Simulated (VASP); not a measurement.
# Pb3Se (P6/mmm) in VASP: a series of runs

Pb3Se is run at these levels: PBE; tasks: single point, relaxation of cell and atoms.

Everything below comes from runs of VASP 6.6.1. Logs are shortened: lines on timing, memory, paths and dates and some standing lists are left out, and cuts for length are marked.

**1. The cell of the first run**

The structure is hexagonal, space group P6/mmm (No. 191). The conventional cell has a = 8.600 Å, b = 8.600 Å, c = 5.690 Å, α = 90.00°, β = 90.00°, γ = 120.00°. Pb (site symmetry mm2) has 4 Pb at 3.05 to 3.32 Å and 2 Se at 3.36 Å within 4.0 Å. Se (site symmetry 6mm) has 2 Se at 2.83 to 2.86 Å and 6 Pb at 3.36 Å within 3.7 Å.

The cell was generated, and may not be a known phase.

**2. Single point, PBE**

INCAR

```
SYSTEM = Pb3Se
PREC = Accurate
ENCUT = 520
EDIFF = 1E-7
ISMEAR = 0
SIGMA = 0.1
LREAL = .FALSE.
LASPH = .TRUE.
NELM = 100
ALGO = Normal
ISIF = 2
LWAVE = .FALSE.
LCHARG = .FALSE.
GGA = PE
NBANDS = 58
```

KPOINTS

```
regular mesh
0
G
  3 3 2
  0 0 0
```

POSCAR

```
Pb3Se
1.0
    8.5995805157      0.0000000000      0.0000000000
   -4.2997902578      7.4474551885      0.0000000000
    0.0000000000      0.0000000000      5.6902485277
Pb Se
6 2
Direct
    0.4089903639      0.2044951820      0.5000000000
    0.7955048180      0.2044951820      0.5000000000
    0.2044951820      0.4089903639      0.5000000000
    0.7955048180      0.5910096361      0.5000000000
    0.2044951820      0.7955048180      0.5000000000
    0.5910096361      0.7955048180      0.5000000000
    0.0000000000      0.0000000000      0.2489463125
    0.0000000000      0.0000000000      0.7510536875
```

Potentials or basis: VASP PAW PBE potentials, release 64 (Pb_d, Se).

On the command line:

```bash
$ cat potpaw_PBE.64/Pb_d/POTCAR potpaw_PBE.64/Se/POTCAR > POTCAR
$ mpirun -np 1 vasp_std > vasp.out
```

OUTCAR:

```text
SYSTEM = Pb3Se
   PREC = Accurate
   ENCUT = 520
   EDIFF = 1E-7
   ISMEAR = 0
   LREAL = .FALSE.
   LASPH = .TRUE.
   NELM = 100
   ISIF = 2
   GGA = PE

 ion  position               nearest neighbor table
   1  0.409  0.204  0.500-   3 3.05   5 3.05   2 3.32   4 3.32   7 3.36   8 3.36
   2  0.796  0.204  0.500-   6 3.05   3 3.05   4 3.32   1 3.32   7 3.36   8 3.36
   3  0.204  0.409  0.500-   1 3.05   2 3.05   5 3.32   6 3.32   7 3.36   8 3.36
   4  0.796  0.591  0.500-   6 3.05   5 3.05   2 3.32   1 3.32   7 3.36   8 3.36
   5  0.204  0.796  0.500-   1 3.05   4 3.05   3 3.32   6 3.32   7 3.36   8 3.36
   6  0.591  0.796  0.500-   4 3.05   2 3.05   5 3.32   3 3.32   7 3.36   8 3.36
   7  0.000  0.000  0.249-   3 3.36   4 3.36   1 3.36   6 3.36   5 3.36   2 3.36
   8  0.000  0.000  0.751-   3 3.36   4 3.36   1 3.36   6 3.36   5 3.36   2 3.36

  LATTYP: Found a hexagonal cell.
 ALAT       =     8.5995805157
 C/A-ratio  =     0.6616890809

  Lattice vectors:

 A1 = (   8.5995805157,   0.0000000000,   0.0000000000)
 A2 = (  -4.2997902578,   7.4474551885,   0.0000000000)
 A3 = (   0.0000000000,   0.0000000000,   5.6902485277)

Analysis of symmetry for initial positions (statically):
=====================================================================
 Subroutine PRICEL returns:
 Original cell was already a primitive cell.

 Routine SETGRP: Setting up the symmetry group for a
 hexagonal supercell.

 Subroutine GETGRP returns: Found 24 space group operations
 (whereof 24 operations were pure point group operations)
 out of a pool of 24 trial point group operations.

The static configuration has the point symmetry D_6h.

Analysis of symmetry for dynamics (positions and initial velocities):
=====================================================================
 Subroutine PRICEL returns:
 Original cell was already a primitive cell.

 Routine SETGRP: Setting up the symmetry group for a
 hexagonal supercell.

 Subroutine GETGRP returns: Found 24 space group operations
 (whereof 24 operations were pure point group operations)
 out of a pool of 24 trial point group operations.

The dynamic configuration has the point symmetry D_6h.

 Subroutine INISYM returns: Found 24 space group operations
 (whereof 24 operations are pure point group operations),
 and found     1 'primitive' translations

[... 89 lines left out ...]
   EDIFFG = 0.1E-05   stopping-criterion for IOM
   NSW    =      0    number of steps for IOM
   IBRION =     -1    ionic relax: 0-MD 1-quasi-New 2-CG
   NFREE  =      0    steps in history (QN), initial steepest desc. (CG)
   ISIF   =      2    stress and relaxation
   ISYM   =      2    0-nonsym 1-usesym 2-fastsym
   POTIM  = 0.5000    time-step for ionic-motion
   TEBEG  =    0.0;   TEEND  =   0.0 temperature during run
   PSTRESS=    0.0 pullay stress
   NELECT =      96.0000    total number of electrons
   NUPDOWN=      -1.0000    fix difference up-down
   EMIN   =  10.00;   EMAX   =-10.00  energy-range for DOS
   EFERMI =   0.00;   METHOD = LEGACY
   ISMEAR =     0;   SIGMA  =   0.10  broadening in eV -4-tet -1-fermi 0-gaus
   EFERMI_NEDOS =   21; number of points for ismear=-14 and -15
   IALGO  =     38    algorithm
   IMIX   =      4    mixing-type and parameters
     AMIX     =   0.40;   BMIX     =  1.00
     AMIX_MAG =   1.60;   BMIX_MAG =  1.00
  volume/ion in A,a.u.               =      45.55       307.41
  Fermi-wavevector in a.u.,A,eV,Ry     =   1.049445  1.983164 14.984576  1.101335
  Thomas-Fermi vector in A             =   2.184408
   LORBIT       =      0    0 simple, 1 ext, 2 COOP (PROOUT), +10 PAW based schemes
   GGA     = PE    functional components
   LHFCALC =     F    Hartree Fock is set to
   AEXX    =    0.0000 exact exchange contribution
   IVDW    =     0    specifies the selected vdW correction
   LEPSILON=     F    determine dielectric tensor
   LRPA    =     F    only Hartree local field effects (RPA)
 non-spin polarized calculation
 Gauss-broadening in eV      SIGMA  =   0.10
  energy-cutoff  :      520.00
  volume of cell :      364.43
 maximum number of plane-waves:      9837
 NGX is ok and might be reduce to    64

 number of electron      96.0000005 magnetization

 Free energy of the ion-electron system (eV)
  ---------------------------------------------------
  ext. energy  EPLUGINS =         0.00000000
  ---------------------------------------------------
  free energy    TOTEN  =       -25.86417950 eV

  energy without entropy =      -25.84925803  energy(sigma->0) =      -25.85671876

 E-fermi :   2.7577     XC(G=0):  -7.5453

 val. band max:        2.6953423259   @ k =   0.3333  -0.0000   0.5000
 cond. band min:       2.8661516374   @ k =   0.3333   0.3333   0.0000
 fundamental gap:      0.1708093114
 Fermi energy:         2.7576766060

 k-point     1 :       0.0000    0.0000    0.0000
  band No.  band energies     occupation
      1     -14.7652      2.00000
      2     -14.7106      2.00000
      3     -14.7106      2.00000
      4     -14.6937      2.00000
      5     -14.6937      2.00000
      6     -14.6731      2.00000
[... 355 lines left out ...]
     57       6.5295      0.00000
     58       6.8929      0.00000

------------------------ aborting loop because EDIFF is reached ----------------------------------------

  FORCE on cell =-STRESS in cart. coord.  units (eV):
  Direction    XX          YY          ZZ          XY          YZ          ZX
  --------------------------------------------------------------------------------------
  -------------------------------------------------------------------------------------
  Total        0.0099975      0.0099975     -0.1124261      0.0000000      0.0000000      0.0000000
  in kB        0.0439526      0.0439526     -0.4942666      0.0000000      0.0000000      0.0000000
  external PRESSURE =      -0.1354538 kB  Pullay stress =       0.0000000 kB

 VOLUME and BASIS-vectors are now :
 -----------------------------------------------------------------------------
  energy-cutoff  :      520.00
  volume of cell :      364.43
      direct lattice vectors                 reciprocal lattice vectors
     8.599580516  0.000000000  0.000000000     0.116284742  0.067137027  0.000000000
    -4.299790258  7.447455189  0.000000000     0.000000000  0.134274054  0.000000000
     0.000000000  0.000000000  5.690248528     0.000000000  0.000000000  0.175739248

 POSITION                                       TOTAL-FORCE (eV/Angst)
 -----------------------------------------------------------------------------------
      2.63786      1.52297      2.84512        -0.009504     -0.005487      0.000000
      5.96172      1.52297      2.84512         0.009504     -0.005487      0.000000
      0.00000      3.04594      2.84512        -0.000000     -0.010975     -0.000000
      4.29979      4.40152      2.84512         0.000000      0.010975     -0.000000
     -1.66193      5.92449      2.84512        -0.009504      0.005487     -0.000000
      1.66193      5.92449      2.84512         0.009504      0.005487     -0.000000
      0.00000      0.00000      1.41657         0.000000     -0.000000      0.020439
      0.00000      0.00000      4.27368         0.000000      0.000000     -0.020439
 -----------------------------------------------------------------------------------
    total drift:                               -0.000000      0.000000      0.000000

  FREE ENERGIE OF THE ION-ELECTRON SYSTEM (eV)
  ---------------------------------------------------
  free  energy   TOTEN  =       -25.8641795036 eV

  energy  without entropy=      -25.8492580254  energy(sigma->0) =      -25.85671876
```

OSZICAR:

```text
N       E                     dE             d eps       ncg     rms          rms(c)
DAV:   1     0.112590873935E+04    0.11259E+04   -0.43533E+04   696   0.165E+03
DAV:   2     0.111991931466E+03   -0.10139E+04   -0.99020E+03   702   0.463E+02
DAV:   3    -0.176250757527E+02   -0.12962E+03   -0.12348E+03   860   0.201E+02
DAV:   4    -0.264056111733E+02   -0.87805E+01   -0.86705E+01   792   0.577E+01
DAV:   5    -0.267809882943E+02   -0.37538E+00   -0.37272E+00   848   0.112E+01    0.504E+00
DAV:   6    -0.259033142709E+02    0.87767E+00   -0.11994E+00  1040   0.511E+00    0.279E+00
DAV:   7    -0.258824766354E+02    0.20838E-01   -0.46886E-01   862   0.236E+00    0.129E+00
DAV:   8    -0.258655647711E+02    0.16912E-01   -0.67955E-02   888   0.116E+00    0.285E-01
DAV:   9    -0.258627439205E+02    0.28209E-02   -0.21658E-02   812   0.734E-01    0.168E-01
DAV:  10    -0.258637903955E+02   -0.10465E-02   -0.46578E-03   864   0.498E-01    0.597E-02
DAV:  11    -0.258640936976E+02   -0.30330E-03   -0.17031E-03   740   0.123E-01    0.290E-02
DAV:  12    -0.258641336346E+02   -0.39937E-04   -0.24782E-04   896   0.743E-02    0.145E-02
DAV:  13    -0.258641663122E+02   -0.32678E-04   -0.38541E-05   878   0.201E-02    0.710E-03
DAV:  14    -0.258641776604E+02   -0.11348E-04   -0.15764E-05   850   0.127E-02    0.307E-03
DAV:  15    -0.258641790477E+02   -0.13873E-05   -0.39615E-06   632   0.739E-03    0.162E-03
DAV:  16    -0.258641792971E+02   -0.24945E-06   -0.29283E-07   670   0.299E-03    0.623E-04
DAV:  17    -0.258641795156E+02   -0.21850E-06   -0.62004E-08   466   0.152E-03    0.272E-04
DAV:  18    -0.258641795036E+02    0.12078E-07   -0.17856E-08   418   0.687E-04
   1 F= -.25864180E+02 E0= -.25856719E+02  d E =-.149215E-01
```

It took 3.1 min on 1 thread of Intel Xeon 6975P-C (Granite Rapids), shared host; peak memory 0.45 GiB.

Results:

```yaml
Free_energy: -25.8642 eV
Pressure: 0.0 GPa
Largest_force: 0.020 eV/Å
Band_gap_on_the_k_mesh: zero (bands 48 and 49 overlap by 0.86 eV)
```

Forces in eV/Å, atoms in the order of the input:
```
Pb  -0.010 -0.005  0.000
Pb   0.010 -0.005  0.000
Pb   0.000 -0.011  0.000
Pb   0.000  0.011  0.000
Pb  -0.010  0.005  0.000
Pb   0.010  0.005  0.000
Se   0.000  0.000  0.020
Se   0.000  0.000 -0.020
```

Levels at points of the mesh, in eV from the Fermi level:
| k point | band 44 | band 45 | band 46 | band 47 | band 48 | band 49 | band 50 | band 51 | band 52 | band 53 |
| --- | --- | --- | --- | --- | --- | --- | --- | --- | --- | --- |
| (0.00, 0.00, 0.00) | -1.66 | -1.18 | -0.52 | -0.36 | -0.36 | 1.00 | 1.07 | 1.07 | 1.48 | 1.48 |
| (0.00, 0.00, 0.50) | -2.00 | -1.15 | -0.58 | -0.47 | -0.29 | -0.29 | 0.23 | 0.67 | 0.67 | 1.36 |

Caveat: the k points lie up to 0.55 Å⁻¹ apart, too coarse for converged energies and pressures of a metal; spin-orbit coupling is left out, which moves the levels of the heavy elements.

**3. Single point, PBE**

This run uses another cell than the first one, of 43.52 Å³/atom.

INCAR

```
PREC = Accurate ; ENCUT = 520
EDIFF = 1E-6 ; ISMEAR = 0
SIGMA = 0.1 ; LREAL = False
LASPH = True ; NELM = 80
ALGO = Normal ; ISIF = 2
LWAVE = False ; LCHARG = False
GGA = PE ; NBANDS = 58
```

KPOINTS

```
regular mesh
0
Gamma
  3 3 4
```

POSCAR

```
Pb3Se
1.0
    8.6374597297      0.0000000000      0.0000000000
   -4.3187298648      7.4802595501      0.0000000000
    0.0000000000      0.0000000000      5.3882241043
Pb Se
6 2
Direct
    0.4131259019      0.2065629510      0.5000000000
    0.7934370490      0.2065629510      0.5000000000
    0.2065629510      0.4131259019      0.5000000000
    0.7934370490      0.5868740981      0.5000000000
    0.2065629510      0.7934370490      0.5000000000
    0.5868740981      0.7934370490      0.5000000000
    0.0000000000      0.0000000000      0.2502730795
    0.0000000000      0.0000000000      0.7497269205
```

Potentials or basis: VASP PAW PBE potentials, release 64 (Pb_d, Se).

On the command line:

```bash
$ cat potpaw_PBE.64/Pb_d/POTCAR potpaw_PBE.64/Se/POTCAR > POTCAR
$ mpirun -np 1 vasp_std > vasp.out
```

Run time: 5.4 min. Hardware: 1 thread of Intel Xeon 6975P-C (Granite Rapids), shared host; peak memory 0.46 GiB.

The run converged. Its results:

```yaml
Free_energy: -25.9362 eV
Pressure: 0.0 GPa
Largest_force: 0.018 eV/Å
Band_gap_on_the_k_mesh: zero (bands 48 and 49 overlap by 1.15 eV)
```

Forces on the atoms (eV/Å):
```
Pb  -0.001 -0.001  0.000
Pb   0.001 -0.001  0.000
Pb   0.000 -0.001  0.000
Pb   0.000  0.001  0.000
Pb  -0.001  0.001  0.000
Pb   0.001  0.001  0.000
Se   0.000  0.000  0.018
Se   0.000  0.000 -0.018
```

Levels at points of the mesh, in eV from the Fermi level:
```csv
k point,band 46,band 47,band 48,band 49,band 50,band 51
"(0.00, 0.00, 0.00)",-0.35,-0.35,-0.32,1.06,1.06,1.16
"(0.00, 0.00, 0.50)",-0.87,-0.24,-0.23,-0.23,0.12,0.64
```

Caveat: spin-orbit coupling is left out, which moves the levels of the heavy elements.

**4. Relaxation of cell and atoms, PBE**

INCAR

```
ALGO = Normal
EDIFF = 1E-7
EDIFFG = -0.04
ENCUT = 600
GGA = PE
IBRION = 2
ISIF = 3
ISMEAR = 0
LASPH = T
LCHARG = F
LREAL = F
LWAVE = F
NELM = 80
NSW = 90
PREC = Accurate
SIGMA = 0.1
```

KPOINTS

```
k-points
0
Gamma
  3 3 4
```

POSCAR

```
Pb3Se
1.0
    8.5995805157      0.0000000000      0.0000000000
   -4.2997902578      7.4474551885      0.0000000000
    0.0000000000      0.0000000000      5.6902485277
Pb Se
6 2
Direct
    0.4089903639      0.2044951820      0.5000000000
    0.7955048180      0.2044951820      0.5000000000
    0.2044951820      0.4089903639      0.5000000000
    0.7955048180      0.5910096361      0.5000000000
    0.2044951820      0.7955048180      0.5000000000
    0.5910096361      0.7955048180      0.5000000000
    0.0000000000      0.0000000000      0.2489463125
    0.0000000000      0.0000000000      0.7510536875
```

On the command line:

```bash
$ cat potpaw_PBE.64/Pb_d/POTCAR potpaw_PBE.64/Se/POTCAR > POTCAR
$ mpirun -np 1 vasp_std > vasp.out
```

Wall time 31 min (1 thread of Intel Xeon 6975P-C (Granite Rapids), shared host); peak memory 0.66 GiB.

The run converged. Its results:

```yaml
Free_energy: -25.9369 eV
Relaxed_volume: 43.55 Å³/atom
Relaxed_cell: a = 8.637 Å, b = 8.637 Å, c = 5.393 Å, α = 90.00°, β = 90.00°, γ = 120.00°
Space_group_after_relaxing_to_0.1_Å: P6/mmm (No. 191)
Energy_gained_by_relaxing: 18.1 meV/atom
Ionic_steps: 7
Pressure_after_relaxing: 0.0 GPa
Largest_force_after_relaxing: 0.016 eV/Å
Band_gap_on_the_k_mesh: zero (bands 48 and 49 overlap by 1.14 eV)
```

Forces on the atoms (eV/Å):
```
Pb   0.009  0.005  0.000
Pb  -0.009  0.005  0.000
Pb   0.000  0.011  0.000
Pb   0.000 -0.011  0.000
Pb   0.009 -0.005  0.000
Pb  -0.009 -0.005  0.000
Se   0.000  0.000 -0.016
Se   0.000  0.000  0.016
```

Step by step:
| step | energy change (eV) | largest force (eV/Å) | pressure (GPa) | volume (Å³) |
| --- | --- | --- | --- | --- |
| 1 | 0.0000 | 0.2878 | -0.16 | 364.43 |
| 2 | -0.0941 | 0.1231 | -0.55 | 361.92 |
| 3 | -0.1161 | 0.0654 | -0.75 | 360.13 |
| 4 | -0.1440 | 0.0638 | 0.08 | 346.82 |
| 5 | -0.1444 | 0.0481 | -0.01 | 348.23 |
| 6 | -0.1444 | 0.0454 | -0.03 | 348.47 |
| 7 | -0.1447 | 0.0156 | -0.01 | 348.41 |

Final structure:
```yaml
crystal:
  lattice:
    - [8.63694, 0.00000, 0.00000]
    - [-4.31847, 7.47981, 0.00000]
    - [0.00000, 0.00000, 5.39305]
  atoms:
    - { symbol: Pb, position: [0.41295, 0.20648, 0.50000] }
    - { symbol: Pb, position: [0.79352, 0.20648, 0.50000] }
    - { symbol: Pb, position: [0.20648, 0.41295, 0.50000] }
    - { symbol: Pb, position: [0.79352, 0.58705, 0.50000] }
    - { symbol: Pb, position: [0.20648, 0.79352, 0.50000] }
    - { symbol: Pb, position: [0.58705, 0.79352, 0.50000] }
    - { symbol: Se, position: [0.00000, 0.00000, 0.25088] }
    - { symbol: Se, position: [0.00000, 0.00000, 0.74912] }
```

Levels at points of the mesh, in eV from the Fermi level:
| k point | band 45 | band 46 | band 47 | band 48 | band 49 | band 50 | band 51 | band 52 |
| --- | --- | --- | --- | --- | --- | --- | --- | --- |
| (0.00, 0.00, 0.00) | -0.92 | -0.35 | -0.35 | -0.33 | 1.06 | 1.06 | 1.16 | 1.44 |
| (0.00, 0.00, 0.50) | -1.17 | -0.91 | -0.25 | -0.24 | -0.24 | 0.12 | 0.64 | 0.64 |

Caveat: spin-orbit coupling is left out, which moves the levels of the heavy elements.

**5. Overview**

| task | cell | k mesh | cutoff (eV) | gap on the mesh (eV) | pressure (GPa) | largest force (eV/Å) |
| --- | --- | --- | --- | --- | --- | --- |
| single point | a = 8.600, b = 8.600, c = 5.690 Å, angles 90.0, 90.0, 120.0°, 8 atoms, atomic positions A | 3 × 3 × 2 | 520 | none | 0.0 | 0.02 |
| single point | a = 8.637, b = 8.637, c = 5.388 Å, angles 90.0, 90.0, 120.0°, 8 atoms, atomic positions B | 3 × 3 × 4 | 520 | none | 0.0 | 0.02 |
| relaxation of cell and atoms | relaxed from a = 8.600, b = 8.600, c = 5.690 Å, angles 90.0, 90.0, 120.0°, 8 atoms, atomic positions A | 3 × 3 × 4 | 600 | none | 0.0 | 0.02 |

Alike in all rows: level PBE; potentials or basis VASP PAW PBE potentials, release 64 (Pb_d, Se); no spin polarisation; smearing gaussian 0.1 eV.

Caveats: some runs use coarse meshes; spin-orbit coupling is left out, which moves the levels of the heavy elements.

Absolute energies hang on the potentials; compare differences alone.

The gap in the log of VASP goes by the Fermi energy; the results here count the filled bands.